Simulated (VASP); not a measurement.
# CuO: single point with LDA+U

Crystal: CuO.

```xyz
4
Lattice="2.3418 -1.7113 0.0000 2.3418 1.7113 0.0000 -0.8500 0.0000 5.0579" Properties=species:S:1:pos:R:3 pbc="T T T"
Cu    1.1709    0.8556    0.0000
Cu    0.7459   -0.8556    2.5289
O     2.1293   -0.2793    1.2645
O     1.7043    0.2793    3.7934
```

| Quantity | Value |
| --- | --- |
| Program | VASP 6.6.1 |
| Task | single point |
| Functional | LDA |
| Potentials or basis | VASP PAW LDA potentials, release 64 (Cu, O) |
| Cutoff | 600 eV |
| k mesh | 7 × 7 × 4 |
| Occupations | gaussian, width 0.05 eV |
| Spin | collinear spin, ferromagnetic start |
| Starting moments | [0.66, 0.66, 0.4, 0.4] μB |
| Fixed moment | 2 μB |
| Hubbard terms | Cu d U = 4.0 eV |

```yaml
Pressure: -10.7 GPa
Largest_force: 0.277 eV/Å
Net_moment: 2.00 μB per cell
Site_moments: Cu +0.63; O +0.33 μB
Valence_electrons_inside_the_program's_atomic_spheres: Cu 9.94; O 4.95
```

Forces on the atoms (eV/Å):
```
Cu   0.000  0.000  0.000
Cu   0.000  0.000  0.000
O    0.000  0.277  0.000
O    0.000 -0.277  0.000
```

Stress tensor (GPa, compression positive):
```
-12.30   0.00   1.88
  0.00  -7.29   0.00
  1.88   0.00 -12.55
```

Eigenvalues of the final occupation matrices:
```
    site  spin  trace               eigenvalues
site 1 d     1   4.91  0.96 0.97 0.97 0.98 1.03
site 1 d     2   4.28  0.43 0.95 0.96 0.96 0.97
site 2 d     1   4.91  0.96 0.97 0.97 0.98 1.03
site 2 d     2   4.28  0.43 0.95 0.96 0.96 0.97
```

It took 4.7 min on 1 thread of Oxide Virtual Turin-like Processor, with other jobs on the host, peak memory 0.2 GiB.

Caveat: the stress differs along the axes, from -13 to -7 GPa; the total moment is fixed, so each spin has its own Fermi level and the state may be an excited one. The state reached can hang on the start; a lower one may exist.
